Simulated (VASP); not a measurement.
# GaN (r.bp) in VASP: single point with PBEsol

Aim: the single point of GaN (r.bp) with PBEsol.

All numbers are computed with VASP 6.6.1; they aren't measurements. Logs are shortened: lines on timing, memory, paths and dates and some standing lists are left out, and cuts for length are marked.

**1. The cell of the first run**

The cell holds a slab with vacuum, 2 atoms: a = 3.174 Å, b = 3.174 Å, c = 21.340 Å, α = 90.00°, β = 90.00°, γ = 120.00°.

**2. Single point, PBEsol**

The input, INCAR:

```
PREC = Accurate
ENCUT = 520
EDIFF = 1E-6
ISMEAR = 0
SIGMA = 0.04
LREAL = False
LASPH = True
NELM = 120
ALGO = Normal
ISIF = 2
LWAVE = False
LCHARG = False
LDIPOL = True
IDIPOL = 3
DIPOL = 0.5 0.5 0.648
GGA = PS
NBANDS = 16
GGA_COMPAT = False
NELMDL = -8
```

The input, KPOINTS:

```
regular mesh
0
Gamma
  12 12 1
```

The input, POSCAR:

```
GaN
1.0
    3.1741876638      0.0000000000      0.0000000000
   -1.5870938319      2.7489271532      0.0000000000
    0.0000000000      0.0000000000     21.3400000000
Ga N
1 1
Direct
    0.3333333333      0.6666666667      0.6474145236
    0.0000000000      0.0000000000      0.6479174825
```

Potentials or basis: VASP PAW PBE potentials, release 64 (Ga_d, N).

Run with:

```
cat potpaw_PBE.64/Ga_d/POTCAR potpaw_PBE.64/N/POTCAR > POTCAR
mpirun -np 1 vasp_std > vasp.out
```

OUTCAR:

```text
PREC = Accurate
   ENCUT = 520
   EDIFF = 1E-6
   ISMEAR = 0
   LREAL = False
   LASPH = True
   NELM = 120
   ISIF = 2
   GGA = PS
   NELMDL = -8

 ion  position               nearest neighbor table
   1  0.333  0.667  0.647-   2 1.83   2 1.83   2 1.83
   2  0.000  0.000  0.648-   1 1.83   1 1.83   1 1.83

  LATTYP: Found a hexagonal cell.
 ALAT       =     3.1741876638
 C/A-ratio  =     6.7229799433

  Lattice vectors:

 A1 = (   3.1741876638,   0.0000000000,   0.0000000000)
 A2 = (  -1.5870938319,   2.7489271532,   0.0000000000)
 A3 = (   0.0000000000,   0.0000000000,  21.3400000000)

Analysis of symmetry for initial positions (statically):
=====================================================================
 Subroutine PRICEL returns:
 Original cell was already a primitive cell.

 Routine SETGRP: Setting up the symmetry group for a
 hexagonal supercell.

 Subroutine GETGRP returns: Found  6 space group operations
 (whereof  6 operations were pure point group operations)
 out of a pool of 24 trial point group operations.

The static configuration has the point symmetry C_3v.

Analysis of symmetry for dynamics (positions and initial velocities):
=====================================================================
 Subroutine PRICEL returns:
 Original cell was already a primitive cell.

 Routine SETGRP: Setting up the symmetry group for a
 hexagonal supercell.

 Subroutine GETGRP returns: Found  6 space group operations
 (whereof  6 operations were pure point group operations)
 out of a pool of 24 trial point group operations.

The dynamic configuration has the point symmetry C_3v.

 Subroutine INISYM returns: Found  6 space group operations
 (whereof  6 operations are pure point group operations),
 and found     1 'primitive' translations

----------------------------------------------------------------------------------------

                                     Primitive cell

  volume of cell :     186.2045

  direct lattice vectors                    reciprocal lattice vectors
     3.174187664  0.000000000  0.000000000     0.315041234  0.181889142  0.000000000
    -1.587093832  2.748927153  0.000000000     0.000000000  0.363778283  0.000000000
     0.000000000  0.000000000 21.340000000     0.000000000  0.000000000  0.046860356

  length of vectors
     3.174187664  3.174187664 21.340000000     0.363778283  0.363778283  0.046860356

  position of ions in fractional coordinates (direct lattice)
     0.333333333  0.666666667  0.647414524
     0.000000000  0.000000000  0.647917482

  ion indices of the primitive-cell ions
   primitive index   ion index
                 1           1
                 2           2

----------------------------------------------------------------------------------------

 KPOINTS: regular mesh

Automatic generation of k-mesh.
 Grid dimensions read from file:
 generate k-points for:   12   12    1

 Generating k-lattice:

  Cartesian coordinates                     Fractional coordinates (reciprocal lattice)
     0.026253436  0.015157428  0.000000000     0.083333333  0.000000000  0.000000000
     0.000000000  0.030314857  0.000000000     0.000000000  0.083333333  0.000000000
     0.000000000  0.000000000  0.046860356     0.000000000  0.000000000  1.000000000

  Length of vectors
     0.030314857  0.030314857  0.046860356

  Shift w.r.t. Gamma in fractional coordinates (k-lattice)
     0.000000000  0.000000000  0.000000000

 Subroutine IBZKPT returns following result:
 ===========================================

 Found     19 irreducible k-points:

 Following reciprocal coordinates:
            Coordinates               Weight
  0.000000  0.000000  0.000000      1.000000
  0.083333  0.000000  0.000000      6.000000
  0.166667  0.000000  0.000000      6.000000
  0.250000 -0.000000  0.000000      6.000000
  0.333333  0.000000  0.000000      6.000000
  0.416667  0.000000  0.000000      6.000000
[... 11 lines left out ...]
  0.333333  0.250000  0.000000     12.000000
  0.333333  0.333333  0.000000      2.000000
   k-points           NKPTS =     19   k-points in BZ     NKDIM =     19   number of bands    NBANDS=     16
   number of dos      NEDOS =    301   number of ions     NIONS =      2
   total plane-waves  NPLWV =  92160
   dimension x,y,z NGX =    24 NGY =   24 NGZ =  160
   dimension x,y,z NGXF=    48 NGYF=   48 NGZF=  320
   ions per type =               1   1
   NGX,Y,Z   is equivalent  to a cutoff of  12.57, 12.57, 12.46 a.u.
   NGXF,Y,Z  is equivalent  to a cutoff of  25.14, 25.14, 24.93 a.u.
 SYSTEM =  unknown system
   PREC   = accura    normal or accurate (medium, high low for compatibility)
   ISTART =      0    job   : 0-new  1-cont  2-samecut
   ICHARG =      2    charge: 1-file 2-atom 10-const
   ISPIN  =      1    spin polarized calculation?
   LNONCOLLINEAR =      F non collinear calculations
   LSORBIT =      F    spin-orbit coupling
   LASPH  =      T    aspherical Exc in radial PAW
   ENCUT  =  520.0 eV  38.22 Ry    6.18 a.u.   5.90  5.90 39.68*2*pi/ulx,y,z
   NELM   =    120;   NELMIN=  2; NELMDL= -8     # of ELM steps
   EDIFF  = 0.1E-05   stopping-criterion for ELM
   LREAL  =      F    real-space projection
   EDIFFG = 0.1E-04   stopping-criterion for IOM
   NSW    =      0    number of steps for IOM
   IBRION =     -1    ionic relax: 0-MD 1-quasi-New 2-CG
   NFREE  =      0    steps in history (QN), initial steepest desc. (CG)
   ISIF   =      2    stress and relaxation
   ISYM   =      2    0-nonsym 1-usesym 2-fastsym
   POTIM  = 0.5000    time-step for ionic-motion
   TEBEG  =    0.0;   TEEND  =   0.0 temperature during run
   PSTRESS=    0.0 pullay stress
   NELECT =      18.0000    total number of electrons
   NUPDOWN=      -1.0000    fix difference up-down
   EMIN   =  10.00;   EMAX   =-10.00  energy-range for DOS
   EFERMI =   0.00;   METHOD = LEGACY
   ISMEAR =     0;   SIGMA  =   0.04  broadening in eV -4-tet -1-fermi 0-gaus
   EFERMI_NEDOS =   21; number of points for ismear=-14 and -15
   IALGO  =     38    algorithm
   IMIX   =      4    mixing-type and parameters
     AMIX     =   0.40;   BMIX     =  1.00
     AMIX_MAG =   1.60;   BMIX_MAG =  1.00
  volume/ion in A,a.u.               =      93.10       628.29
  Fermi-wavevector in a.u.,A,eV,Ry     =   0.751338  1.419824  7.680616  0.564509
  Thomas-Fermi vector in A             =   1.848297
   LORBIT       =      0    0 simple, 1 ext, 2 COOP (PROOUT), +10 PAW based schemes
   GGA     = PS    functional components
   LHFCALC =     F    Hartree Fock is set to
   AEXX    =    0.0000 exact exchange contribution
   IVDW    =     0    specifies the selected vdW correction
   LEPSILON=     F    determine dielectric tensor
   LRPA    =     F    only Hartree local field effects (RPA)
 non-spin polarized calculation
 Gauss-broadening in eV      SIGMA  =   0.04
  energy-cutoff  :      520.00
  volume of cell :      186.20
 maximum number of plane-waves:      5040
 NGX is ok and might be reduce to    24
   NGX = 11   NGY = 11   NGZ = 79

 dipolmoment           0.000000      0.000000     -0.000000 electrons x Angstroem

 number of electron      18.0000002 magnetization

 dipolmoment           0.000000      0.000000      0.003119 electrons x Angstroem

 Free energy of the ion-electron system (eV)
  ---------------------------------------------------
  ext. energy  EPLUGINS =         0.00000000
  ---------------------------------------------------
  free energy    TOTEN  =       -12.25474398 eV

  energy without entropy =      -12.25474398  energy(sigma->0) =      -12.25474398

 E-fermi :  -3.9304     XC(G=0):  -2.0971

 val. band max:       -4.1361348210   @ k =   0.3333   0.3333   0.0000
 cond. band min:      -1.7524262320   @ k =   0.0000   0.0000   0.0000
 fundamental gap:      2.3837085890
 Fermi energy:        -3.9304008210

 k-point     1 :       0.0000    0.0000    0.0000
  band No.  band energies     occupation
      1     -19.5275      2.00000
      2     -17.4432      2.00000
      3     -17.4432      2.00000
      4     -17.1411      2.00000
      5     -17.1411      2.00000
      6     -16.4846      2.00000
[... 8 lines left out ...]
     15       3.0122      0.00000
     16       3.3670      0.00000

 k-point     2 :       0.0833    0.0000    0.0000
  band No.  band energies     occupation
      1     -19.4694      2.00000
      2     -17.4456      2.00000
      3     -17.4214      2.00000
      4     -17.1508      2.00000
      5     -17.1425      2.00000
      6     -16.4496      2.00000
[... 8 lines left out ...]
     15       3.1700      0.00000
     16       3.4336      0.00000

 k-point     3 :       0.1667    0.0000    0.0000
  band No.  band energies     occupation
      1     -19.3142      2.00000
      2     -17.4447      2.00000
      3     -17.3609      2.00000
      4     -17.1771      2.00000
      5     -17.1463      2.00000
      6     -16.3385      2.00000
[... 8 lines left out ...]
     15       3.6086      0.00000
     16       3.6260      0.00000

 k-point     4 :       0.2500   -0.0000    0.0000
  band No.  band energies     occupation
      1     -19.1169      2.00000
      2     -17.4245      2.00000
      3     -17.2759      2.00000
      4     -17.2121      2.00000
      5     -17.1514      2.00000
      6     -16.1326      2.00000
[... 8 lines left out ...]
     15       3.9682      0.00000
     16       4.1573      0.00000
[... 229 lines left out ...]
 k-point    17 :       0.2500    0.2500    0.0000
  band No.  band energies     occupation
      1     -18.7854      2.00000
      2     -17.3929      2.00000
      3     -17.2579      2.00000
      4     -17.1832      2.00000
      5     -17.1165      2.00000
      6     -15.2803      2.00000
[... 8 lines left out ...]
     15       5.6348      0.00000
     16       5.6566      0.00000

 k-point    18 :       0.3333    0.2500    0.0000
  band No.  band energies     occupation
      1     -18.7351      2.00000
      2     -17.3789      2.00000
      3     -17.2621      2.00000
      4     -17.1927      2.00000
      5     -17.1039      2.00000
      6     -15.0078      2.00000
[... 8 lines left out ...]
     15       6.4768      0.00000
     16       6.6098      0.00000

 k-point    19 :       0.3333    0.3333    0.0000
  band No.  band energies     occupation
      1     -18.7138      2.00000
      2     -17.3804      2.00000
      3     -17.2593      2.00000
      4     -17.2006      2.00000
      5     -17.1038      2.00000
      6     -14.8942      2.00000
[... 8 lines left out ...]
     15       7.3056      0.00000
     16       7.6550      0.00000

------------------------ aborting loop because EDIFF is reached ----------------------------------------

 vacuum level on the upper side and lower side of the slab       (xc-potential included)         0.015        -0.048

  FORCE on cell =-STRESS in cart. coord.  units (eV):
  Direction    XX          YY          ZZ          XY          YZ          ZX
  --------------------------------------------------------------------------------------
  -------------------------------------------------------------------------------------
  Total        0.1836053      0.1836053     -0.0147876      0.0000000     -0.0000000     -0.0000000
  in kB        1.5798123      1.5798123     -0.1272384      0.0000000     -0.0000000     -0.0000000
  external PRESSURE =       1.0107954 kB  Pullay stress =       0.0000000 kB

 VOLUME and BASIS-vectors are now :
 -----------------------------------------------------------------------------
  energy-cutoff  :      520.00
  volume of cell :      186.20
      direct lattice vectors                 reciprocal lattice vectors
     3.174187664  0.000000000  0.000000000     0.315041234  0.181889142  0.000000000
    -1.587093832  2.748927153  0.000000000     0.000000000  0.363778283  0.000000000
     0.000000000  0.000000000 21.340000000     0.000000000  0.000000000  0.046860356

 POSITION                                       TOTAL-FORCE (eV/Angst)
 -----------------------------------------------------------------------------------
     -0.00000      1.83262     13.81583         0.000000     -0.000000      0.040693
      0.00000      0.00000     13.82656        -0.000000      0.000000     -0.040693
 -----------------------------------------------------------------------------------
    total drift:                               -0.000006      0.000004      0.000694

  FREE ENERGIE OF THE ION-ELECTRON SYSTEM (eV)
  ---------------------------------------------------
  free  energy   TOTEN  =       -12.2547439759 eV

  energy  without entropy=      -12.2547439759  energy(sigma->0) =      -12.25474398

 vacuum level on the upper side and lower side of the slab         1.271         1.207
```

Wall time 62 s (1 thread of Intel Xeon 6975P-C (Granite Rapids), shared host); peak memory 0.29 GiB.

Results:

| Quantity | Value |
| --- | --- |
| Free energy | -12.2547 eV |
| Largest force | 0.041 eV/Å |
| Band gap on the k mesh | 2.38 eV, indirect (least direct gap 2.62 eV) |

Forces in eV/Å, atoms in the order of the input:
```
Ga   0.000  0.000  0.041
N    0.000  0.000 -0.041
```

Caveat: the PAW data sets were made with another functional, which shifts forces and pressure a little.
